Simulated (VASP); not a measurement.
# CoO (I4/mmm) in VASP: single point with PBE

Aim: the single point of CoO with PBE.

Everything below comes from runs of VASP 6.6.1. Logs are shortened: lines on timing, memory, paths and dates and some standing lists are left out, and cuts for length are marked.

## 1. The cell of the first run

Symmetry: I4/mmm, No. 139, tetragonal system. The conventional cell has a = 3.016 Å, b = 3.016 Å, c = 4.088 Å, α = 90.00°, β = 90.00°, γ = 90.00°. Co (site symmetry 4/mmm) has 6 O at 2.04 to 2.13 Å within 2.7 Å. O (site symmetry 4/mmm) has 6 Co at 2.04 to 2.13 Å within 2.7 Å.

## 2. Single point, PBE, collinear spin, ferromagnetic start (zz strain of -3 %)

INCAR reads:

```
  ALGO = Normal
  EDIFF = 1E-6
  ENCUT = 600
  GGA = PE
  GGA_COMPAT = F
  ISIF = 2
  ISMEAR = -1
  ISPIN = 2
  ISYM = 0
  LASPH = T
  LCHARG = F
  LMAXMIX = 4
  LORBIT = 11
  LREAL = F
  LWAVE = F
  MAGMOM = 2 0
  NBANDS = 18
  NELM = 200
  PREC = Accurate
  SIGMA = 0.03
```

KPOINTS reads:

```
k-points
0
Gamma
  13 13 15
```

POSCAR reads:

```
CoO
1.0
   -1.5080001529      1.5080001529      2.0440324562
    1.5080001529     -1.5080001529      2.0440324562
    1.5080001529      1.5080001529     -2.0440324562
Co O
1 1
Direct
    0.0000000000      0.0000000000      0.0000000000
    0.5000000000      0.5000000000      0.0000000000
```

Potentials or basis: VASP PAW PBE potentials, release 64 (Co, O).

Command:

```
$ cat potpaw_PBE.64/Co/POTCAR potpaw_PBE.64/O/POTCAR > POTCAR
$ mpirun -np 1 vasp_std > vasp.out
```

OUTCAR:

```text
EDIFF = 1E-6
   ENCUT = 600
   GGA = PE
   ISIF = 2
   ISMEAR = -1
   ISPIN = 2
   ISYM = 0
   LASPH = T
   LORBIT = 11
   LREAL = F
   NELM = 200
   PREC = Accurate

 ion  position               nearest neighbor table
   1  0.000  0.000  0.000-   2 2.04   2 2.04   2 2.13   2 2.13   2 2.13   2 2.13
   2  0.500  0.500  0.000-   1 2.04   1 2.04   1 2.13   1 2.13   1 2.13   1 2.13

IMPORTANT INFORMATION: All symmetrisations will be switched off!
NOSYMM: (Re-)initialisation of all symmetry stuff for point group C_1.

----------------------------------------------------------------------------------------

                                     Primitive cell

  volume of cell :      18.5930

  direct lattice vectors                    reciprocal lattice vectors
    -1.508000153  1.508000153  2.044032456     0.000000000  0.331564953  0.244614511
     1.508000153 -1.508000153  2.044032456     0.331564953  0.000000000  0.244614511
     1.508000153  1.508000153 -2.044032456     0.331564953  0.331564953  0.000000000

  length of vectors
     2.954013812  2.954013812  2.954013812     0.412033466  0.412033466  0.468903654

  position of ions in fractional coordinates (direct lattice)
     0.000000000  0.000000000  0.000000000
     0.500000000  0.500000000  0.000000000

  ion indices of the primitive-cell ions
   primitive index   ion index
                 1           1
                 2           2

----------------------------------------------------------------------------------------

 KPOINTS: k-points

Automatic generation of k-mesh.
 Grid dimensions read from file:
 generate k-points for:   13   13   15

 Generating k-lattice:

  Cartesian coordinates                     Fractional coordinates (reciprocal lattice)
     0.000000000  0.025504996  0.018816501     0.076923077  0.000000000  0.000000000
     0.025504996  0.000000000  0.018816501     0.000000000  0.076923077  0.000000000
     0.022104330  0.022104330  0.000000000     0.000000000  0.000000000  0.066666667

  Length of vectors
     0.031694882  0.031694882  0.031260244

  Shift w.r.t. Gamma in fractional coordinates (k-lattice)
     0.000000000  0.000000000  0.000000000

 -----------------------------------------------------------------------------
|                                                                             |
|           W    W    AA    RRRRR   N    N  II  N    N   GGGG   !!!           |
|           W    W   A  A   R    R  NN   N  II  NN   N  G    G  !!!           |
|           W    W  A    A  R    R  N N  N  II  N N  N  G       !!!           |
|           W WW W  AAAAAA  RRRRR   N  N N  II  N  N N  G  GGG   !            |
|           WW  WW  A    A  R   R   N   NN  II  N   NN  G    G                |
|           W    W  A    A  R    R  N    N  II  N    N   GGGG   !!!           |
|                                                                             |
|     Your reciprocal lattice and k-lattice belong to different lattice       |
|     classes:                                                                |
|                                                                             |
|        The reciprocal lattice is body-centered tetragonal,                  |
|        whereas your k-lattice is base-centered monoclinic.                  |
|                                                                             |
|     Results are often still useful ...                                      |
|                                                                             |
 -----------------------------------------------------------------------------

 WARNING: IBZKPT: internal override: KBLOWUP is changed to .FALSE.
      ... skipping the blow-up phase ...

 Subroutine IBZKPT returns following result:
 ===========================================

 Found   1268 irreducible k-points:

 Following reciprocal coordinates:
            Coordinates               Weight
  0.000000  0.000000  0.000000      1.000000
  0.076923  0.000000  0.000000      2.000000
  0.153846  0.000000  0.000000      2.000000
  0.230769  0.000000 -0.000000      2.000000
  0.307692  0.000000  0.000000      2.000000
  0.384615  0.000000  0.000000      2.000000
[... 16 lines left out ...]
  0.153846  0.153846 -0.000000      2.000000
  0.230769  0.153846  0.000000      2.000000
 [... further k-points ...]
   k-points           NKPTS =   1268   k-points in BZ     NKDIM =   1268   number of bands    NBANDS=     18
   number of dos      NEDOS =    301   number of ions     NIONS =      2
   total plane-waves  NPLWV =  13824
   dimension x,y,z NGX =    24 NGY =   24 NGZ =   24
   dimension x,y,z NGXF=    48 NGYF=   48 NGZF=   48
   ions per type =               1   1
   NGX,Y,Z   is equivalent  to a cutoff of  13.51, 13.51, 13.51 a.u.
   NGXF,Y,Z  is equivalent  to a cutoff of  27.01, 27.01, 27.01 a.u.
 SYSTEM =  unknown system
   PREC   = accura    normal or accurate (medium, high low for compatibility)
   ISTART =      0    job   : 0-new  1-cont  2-samecut
   ICHARG =      2    charge: 1-file 2-atom 10-const
   ISPIN  =      2    spin polarized calculation?
   LNONCOLLINEAR =      F non collinear calculations
   LSORBIT =      F    spin-orbit coupling
   LASPH  =      T    aspherical Exc in radial PAW
   ENCUT  =  600.0 eV  44.10 Ry    6.64 a.u.   5.90  5.90  5.90*2*pi/ulx,y,z
   NELM   =    200;   NELMIN=  2; NELMDL= -5     # of ELM steps
   EDIFF  = 0.1E-05   stopping-criterion for ELM
   LREAL  =      F    real-space projection
   EDIFFG = 0.1E-04   stopping-criterion for IOM
   NSW    =      0    number of steps for IOM
   IBRION =     -1    ionic relax: 0-MD 1-quasi-New 2-CG
   NFREE  =      0    steps in history (QN), initial steepest desc. (CG)
   ISIF   =      2    stress and relaxation
   ISYM   =      0    0-nonsym 1-usesym 2-fastsym
   POTIM  = 0.5000    time-step for ionic-motion
   TEBEG  =    0.0;   TEEND  =   0.0 temperature during run
   PSTRESS=    0.0 pullay stress
   NELECT =      15.0000    total number of electrons
   NUPDOWN=      -1.0000    fix difference up-down
   EMIN   =  10.00;   EMAX   =-10.00  energy-range for DOS
   EFERMI =   0.00;   METHOD = LEGACY
   ISMEAR =    -1;   SIGMA  =   0.03  broadening in eV -4-tet -1-fermi 0-gaus
   EFERMI_NEDOS =   21; number of points for ismear=-14 and -15
   IALGO  =     38    algorithm
   IMIX   =      4    mixing-type and parameters
     AMIX     =   0.40;   BMIX     =  1.00
     AMIX_MAG =   1.60;   BMIX_MAG =  1.00
  volume/ion in A,a.u.               =       9.30        62.74
  Fermi-wavevector in a.u.,A,eV,Ry     =   1.524012  2.879965 31.601065  2.322613
  Thomas-Fermi vector in A             =   2.632377
   LORBIT       =     11    0 simple, 1 ext, 2 COOP (PROOUT), +10 PAW based schemes
   GGA     = PE    functional components
   LHFCALC =     F    Hartree Fock is set to
   AEXX    =    0.0000 exact exchange contribution
   IVDW    =     0    specifies the selected vdW correction
   LEPSILON=     F    determine dielectric tensor
   LRPA    =     F    only Hartree local field effects (RPA)
 spin polarized calculation
  energy-cutoff  :      600.00
  volume of cell :       18.59
 maximum number of plane-waves:       633
   NGX = 11   NGY = 11   NGZ = 11

 number of electron      15.0000000 magnetization       2.7678779

 Free energy of the ion-electron system (eV)
  ---------------------------------------------------
  ext. energy  EPLUGINS =         0.00000000
  ---------------------------------------------------
  free energy    TOTEN  =       -13.04468744 eV

  energy without entropy =      -13.03225501  energy(sigma->0) =      -13.03847122

 E-fermi :   8.4700     XC(G=0): -12.6282

 val. band max:        8.4698034476   @ k =   0.4615  -0.3846   0.3333
 cond. band min:       8.4700694771   @ k =  -0.3846   0.3846   0.4000
 fundamental gap:      0.0002660296
 Fermi energy:         8.4700464073

 spin component 1

 k-point     1 :       0.0000    0.0000    0.0000
  band No.  band energies     occupation
      1     -12.1200      1.00000
      2       5.0515      1.00000
      3       5.1918      1.00000
      4       5.1930      1.00000
      5       5.2046      1.00000
      6       5.2524      1.00000
[... 10 lines left out ...]
     17      31.7340      0.00000
     18      33.0687      0.00000

 k-point     2 :       0.0769    0.0000    0.0000
  band No.  band energies     occupation
      1     -12.0543      1.00000
      2       4.3811      1.00000
      3       4.4777      1.00000
      4       4.4928      1.00000
      5       5.3016      1.00000
      6       5.4781      1.00000
[... 10 lines left out ...]
     17      31.7257      0.00000
     18      34.1858      0.00000
[... 442 lines left out ...]
 k-point    24 :       0.2308    0.1538    0.0000
  band No.  band energies     occupation
      1     -11.2222      1.00000
      2       1.2785      1.00000
      3       2.5246      1.00000
      4       3.0890      1.00000
      5       5.7981      1.00000
      6       5.9282      1.00000
[... 10 lines left out ...]
     17      36.9629      0.00000
     18      37.9984      0.00000

 [... further k-points ...]

 spin component 2

 k-point     1 :       0.0000    0.0000    0.0000
  band No.  band energies     occupation
      1     -11.6660      1.00000
      2       5.5093      1.00000
      3       5.7248      1.00000
      4       5.7259      1.00000
      5       7.2275      1.00000
      6       7.2277      1.00000
[... 10 lines left out ...]
     17      32.6967      0.00000
     18      33.9291      0.00000

 k-point     2 :       0.0769    0.0000    0.0000
  band No.  band energies     occupation
      1     -11.5988      1.00000
      2       5.0842      1.00000
      3       5.3825      1.00000
      4       5.4947      1.00000
      5       7.3284      1.00000
      6       7.3453      1.00000
[... 10 lines left out ...]
     17      32.5977      0.00000
     18      35.0661      0.00000
[... 442 lines left out ...]
 k-point    24 :       0.2308    0.1538    0.0000
  band No.  band energies     occupation
      1     -10.7443      1.00000
      2       1.9357      1.00000
      3       3.8358      1.00000
      4       3.9098      1.00000
      5       7.7827      1.00000
      6       8.2193      0.99977
[... 10 lines left out ...]
     17      37.5732      0.00000
     18      38.5070      0.00000

 [... further k-points ...]

------------------------ aborting loop because EDIFF is reached ----------------------------------------

  FORCE on cell =-STRESS in cart. coord.  units (eV):
  Direction    XX          YY          ZZ          XY          YZ          ZX
  --------------------------------------------------------------------------------------
  -------------------------------------------------------------------------------------
  Total        0.4858575      0.4857036      0.6250435     -0.0039640     -0.0007966     -0.0007950
  in kB       41.8667166     41.8534609     53.8604840     -0.3415810     -0.0686448     -0.0685027
  external PRESSURE =      45.8602205 kB  Pullay stress =       0.0000000 kB

 VOLUME and BASIS-vectors are now :
 -----------------------------------------------------------------------------
  energy-cutoff  :      600.00
  volume of cell :       18.59
      direct lattice vectors                 reciprocal lattice vectors
    -1.508000153  1.508000153  2.044032456     0.000000000  0.331564953  0.244614511
     1.508000153 -1.508000153  2.044032456     0.331564953  0.000000000  0.244614511
     1.508000153  1.508000153 -2.044032456     0.331564953  0.331564953  0.000000000

 POSITION                                       TOTAL-FORCE (eV/Angst)
 -----------------------------------------------------------------------------------
      0.00000      0.00000      0.00000        -0.000000      0.000000     -0.000000
      0.00000      0.00000      2.04403         0.000000     -0.000000      0.000000
 -----------------------------------------------------------------------------------
    total drift:                                0.000000      0.000000     -0.000001

  FREE ENERGIE OF THE ION-ELECTRON SYSTEM (eV)
  ---------------------------------------------------
  free  energy   TOTEN  =       -13.0446874420 eV

  energy  without entropy=      -13.0322550059  energy(sigma->0) =      -13.03847122

 total charge

# of ion       s       p       d       tot
------------------------------------------
    1        0.306   0.384   7.185   7.874
    2        1.554   3.441   0.000   4.995
--------------------------------------------------
tot          1.859   3.825   7.185  12.869

 magnetization (x)

# of ion       s       p       d       tot
------------------------------------------
    1        0.022   0.018   2.415   2.455
    2        0.029   0.237   0.000   0.266
--------------------------------------------------
tot          0.051   0.256   2.415   2.721
```

It took 20 min on 1 thread of Oxide Virtual Turin-like, shared host; peak memory 0.77 GiB.

What came out:

```
Free energy                                           : -13.0447 eV
Pressure                                              : 4.6 GPa
Net moment                                            : 2.77 μB per cell
Site moments                                          : Co +2.46; O +0.27 μB
Valence electrons inside the program's atomic spheres : Co 7.87; O 5.00
```

Levels at points of the mesh, in eV from the Fermi level:
Spin up:
```
           k point  band 5  band 6  band 7  band 8  band 9  band 10  band 11  band 12  band 13  band 14
(0.00, 0.00, 0.00)   -3.27   -3.22   -3.22   -3.21   -2.74     1.23    17.00    18.41    18.41    18.58
```
Spin down:
| k point | band 2 | band 3 | band 4 | band 5 | band 6 | band 7 | band 8 | band 9 | band 10 | band 11 |
| --- | --- | --- | --- | --- | --- | --- | --- | --- | --- | --- |
| (0.00, 0.00, 0.00) | -2.96 | -2.75 | -2.74 | -1.24 | -1.24 | -1.09 | -0.15 | 0.07 | 1.79 | 16.91 |

Caveat: the cell differs from its parent crystal (zz strain of -3 %); the cell stands under pressure; a cell with one magnetic atom can't hold antiferromagnetic order, which such compounds often take; semilocal functionals often make such compounds metallic where correlation or magnetic order opens a gap, which also shifts bond lengths.
